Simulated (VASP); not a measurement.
Here is a VASP 6.6.1 calculation.

INCAR

```
SYSTEM = Al2O3
ALGO = Normal
EDIFF = 1E-7
ENCUT = 520
GGA = PE
ISIF = 2
ISMEAR = -1
IVDW = 12
LASPH = .TRUE.
LCHARG = .TRUE.
LELF = .TRUE.
LREAL = Auto
LVHAR = .TRUE.
LWAVE = .FALSE.
NBANDS = 64
NELM = 60
PREC = Accurate
SIGMA = 0.3
```

File KPOINTS:

```
k-points
0
G
  3 3 3
  0 0 0
```

The input POSCAR:

```
Al2O3
1.0
   -2.3752430000     -1.3713470000      8.6468560000
    2.3752430000     -1.3713470000      8.6468560000
    0.0000000000      2.7426940000      8.6468560000
Al O
8 12
Direct
    0.3613976786      0.3373159320      0.2714771731
    0.4237767283      0.4579206033      0.3886372270
    0.2370233769      0.2176148364      0.1069994501
    0.0896414403      0.1144389031      0.0328381389
    0.8691179417      0.9135344498      0.6880953577
    1.0209805860      0.9084447317      0.8637170684
    0.6735847772      0.7506716268      0.6184976329
    0.6305649731      0.5701080009      0.5278165486
    0.9321149137      0.6027170373      0.1281539944
    0.6094789814      0.2216449787      0.7949699636
    0.2182577203      0.9271115092      0.4622092938
    0.6631515389      0.9416493599      0.2822549282
    0.9733531188      0.3537112548      0.5479523955
    0.3853494302      0.6283561457      0.8611030251
    0.4028528340      0.1217447537      0.5995219766
    0.0728909742      0.7371177501      0.3218014967
    0.7291086168      0.4100675755     -0.0062326115
    0.1932237203      0.4896144475      0.7132068225
    0.4549088670      0.8986950396      0.0150438424
    0.8230321272      0.2339134559      0.3372374587
```

Potentials or basis: VASP PAW PBE potentials, release 64 (Al, O).

Command:

```sh
$ cat potpaw_PBE.64/Al/POTCAR potpaw_PBE.64/O/POTCAR > POTCAR
$ mpirun -np 1 vasp_std > vasp.out
```

(1) Predict the pressure.

(2) Predict the dispersion energy per atom.

(3) Predict the band gap on the k mesh.

(4) Estimate the largest force.

Answers

(1) 16.2 GPa.

(2) -0.238 eV.

(3) 4.97 eV.

(4) 7.783 eV/Å.

Caveat: the k points lie up to 0.52 Å⁻¹ apart; so wide a smearing shifts energies and pressures; forces of over 1 eV/Å act on the atoms, so gaps and moduli don't describe the material at rest.

Cost: the PBE+D3(BJ) single point behind this (20 atoms in its input) took 37 min of wall time on one MPI rank of Intel Xeon Platinum 8488C (Sapphire Rapids). The host was shared, so the time is rough.
